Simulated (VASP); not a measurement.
Set up this calculation in VASP 6.6.1, as the native input.

* Task: single point
* Functional: LDA
* Potentials or basis: VASP PAW LDA potentials, release 64 (Pd, Pt)
* Cutoff: 520 eV
* k mesh: 7 × 7 × 3
* Occupations: fermi-dirac, width 0.1 eV
* Spin: no spin polarisation
* Dipole correction: no
* Further INCAR settings: ALGO = Normal; EDIFF = 1e-06; NBANDS = 39

The structure of PdPt lies in POSCAR:

```
PdPt
1.0
    1.3834010000      0.7987070000      4.5603670000
   -1.3834010000      0.7987070000      4.5603670000
    0.0000000000     -7.7472626514     14.1986461185
Pd Pt
3 3
Direct
    0.0000000000      0.0000000000      0.0000000000
    0.1355152750      0.1355152750      0.2341327614
    0.2710305501      0.2710305501      0.4682655227
    0.5677576375      0.5677576375      0.1170663807
    0.7032729126      0.7032729126      0.3511991420
    0.8387881876      0.8387881876      0.5853319034
```

One way to write it, as run:

INCAR

```
PREC = Accurate
ENCUT = 520
EDIFF = 1E-6
ISMEAR = -1
SIGMA = 0.1
LREAL = F
LASPH = T
NELM = 80
ALGO = Normal
ISIF = 2
LWAVE = F
LCHARG = F
NBANDS = 39
```

KPOINTS

```
Automatic mesh
0
Gamma
  7 7 3
```

Potentials or basis: VASP PAW LDA potentials, release 64 (Pd, Pt).

The run is started by

```console
$ cat potpaw_LDA.64/Pd/POTCAR potpaw_LDA.64/Pt/POTCAR > POTCAR
$ mpirun -np 1 vasp_std > vasp.out
```

It gave:

| Item | Value |
| --- | --- |
| Largest force | 1.326 eV/Å |
| Band gap on the k mesh | zero (bands 30 and 31 overlap by 0.45 eV) |

Caveat: spin-orbit coupling is left out, which moves the levels of the heavy elements.

It took 9 min on 1 thread of Intel(R) Xeon(R) Platinum 8259CL CPU @ 2.50GHz (Skylake/Cascade Lake), on a shared host, peak memory 0.41 GiB.
